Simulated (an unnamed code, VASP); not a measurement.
**One calculation of BeH2, two programs**

File INCAR:

```
SYSTEM = BeH2
  ALGO = Normal
  EDIFF = 1E-7
  EDIFFG = -0.001
  ENCUT = 600
  GGA = PE
  GGA_COMPAT = .FALSE.
  IBRION = 2
  ISIF = 3
  ISMEAR = 0
  LASPH = .TRUE.
  LCHARG = .FALSE.
  LREAL = .FALSE.
  LWAVE = .FALSE.
  NELM = 120
  NELMIN = 4
  NSW = 80
  PREC = Accurate
  SIGMA = 0.01
```

KPOINTS

```
k-points
0
G
  4 6 4
  0 0 0
```

Contents of POSCAR:

```
BeH2
1.0
    6.5625007557      0.0000000000      0.0019642033
    0.0000000000      4.0325777439      0.0000000000
   -3.2050997295      0.0000000000      5.8996664929
Be H
6 12
Direct
    0.4993556306      0.6701398510      0.8855926064
    0.8927416930      0.9556784170      0.5045347703
    0.1083903055      0.3779980568      0.1149917493
    0.8916096945      0.8779980568      0.8850082507
    0.5006443694      0.1701398510      0.1144073936
    0.1072583070      0.4556784170      0.4954652297
    0.6597806522      0.7674642363      0.8093278562
    0.6112501296      0.4432289797      0.0695943518
    0.3887498704      0.9432289797      0.9304056482
    0.3277392058      0.5070459389      0.6886832915
    0.8786067742      0.0674727503      0.6988523130
    0.6722607942      0.0070459389      0.3113167085
    0.9148436032      0.6019413510      0.5060271613
    0.0851563968      0.1019413510      0.4939728387
    0.9497028125      0.1088259437      0.0655615878
    0.0502971875      0.6088259437      0.9344384122
    0.3402193478      0.2674642363      0.1906721438
    0.1213932258      0.5674727503      0.3011476870
```

Input for the unnamed code:

```yaml
crystal:
  lattice:
    - [6.5625007557, 0.0, 0.0019642033]
    - [0.0, 4.0325777439, 0.0]
    - [-3.2050997295, 0.0, 5.8996664929]
  atoms:
    - { symbol: Be, position: [0.4993556306, 0.670139851, 0.8855926064] }
    - { symbol: Be, position: [0.892741693, 0.955678417, 0.5045347703] }
    - { symbol: Be, position: [0.1083903055, 0.3779980568, 0.1149917493] }
    - { symbol: Be, position: [0.8916096945, 0.8779980568, 0.8850082507] }
    - { symbol: Be, position: [0.5006443694, 0.170139851, 0.1144073936] }
    - { symbol: Be, position: [0.107258307, 0.455678417, 0.4954652297] }
    - { symbol: H, position: [0.6597806522, 0.7674642363, 0.8093278562] }
    - { symbol: H, position: [0.6112501296, 0.4432289797, 0.0695943518] }
    - { symbol: H, position: [0.3887498704, 0.9432289797, 0.9304056482] }
    - { symbol: H, position: [0.3277392058, 0.5070459389, 0.6886832915] }
    - { symbol: H, position: [0.8786067742, 0.0674727503, 0.698852313] }
    - { symbol: H, position: [0.6722607942, 0.0070459389, 0.3113167085] }
    - { symbol: H, position: [0.9148436032, 0.601941351, 0.5060271613] }
    - { symbol: H, position: [0.0851563968, 0.101941351, 0.4939728387] }
    - { symbol: H, position: [0.9497028125, 0.1088259437, 0.0655615878] }
    - { symbol: H, position: [0.0502971875, 0.6088259437, 0.9344384122] }
    - { symbol: H, position: [0.3402193478, 0.2674642363, 0.1906721438] }
    - { symbol: H, position: [0.1213932258, 0.5674727503, 0.301147687] }
basis:
  ecutwfc: 420
kpoints:
  mp_grid: { grid: [4, 6, 4] }
hamiltonian:
  xc: pbe
scf:
  occupations: { method: fixed }
output:
  forces: true
  stress: true
  eigenvalues: true
relax:
  adjacent_minimum: "off"
  f_tol: 0.001
  max_steps: 60
  cell: { stress_tol: 0.01 }
```

Alike in both runs: task relaxation of cell and atoms; functional PBE; k mesh 4 × 6 × 4; no spin polarisation.

|  | VASP | unnamed code |
| --- | --- | --- |
| version | VASP 6.6.1 | unnamed code |
| potentials or method | VASP PAW PBE potentials, release 64 (Be, H), cutoff 600 eV | scalar-relativistic, plane waves, PAW |
| occupations | gaussian, width 0.01 eV | fixed |
| valence electrons in the cell | 24 | 24 |

|  | VASP | unnamed code | unnamed code less VASP |
| --- | --- | --- | --- |
| gap on the k mesh at the Fermi level, each at its own relaxed structure (eV) | 5.76 | 5.78 | +0.018 |
| relaxed volume (Å³/atom) | 8.67 | 8.67 | +0.007 |
| relaxed cell length with the largest relative difference (Å) | 6.560 | 6.562 | +0.0024 |

Time and hardware:

|  | unnamed code | VASP |
| --- | --- | --- |
| wall time | 49 s | not given |
| run on | 1 thread | 1 core |
| processor | Arm Neoverse V1 | Intel Xeon 8259CL |
| launch command | `dft run input.yaml --threads 1 --pin off --max-ram 2560MiB --backend cpu --events-out ev --progress --plain --runs-dir out` | `mpirun -np 1 vasp_std > vasp.out` |

Each time is that of a single run on a host shared with other jobs, which can slow it. The unnamed code's time covers its whole relaxation, of 3 steps. The unnamed code was a development build.
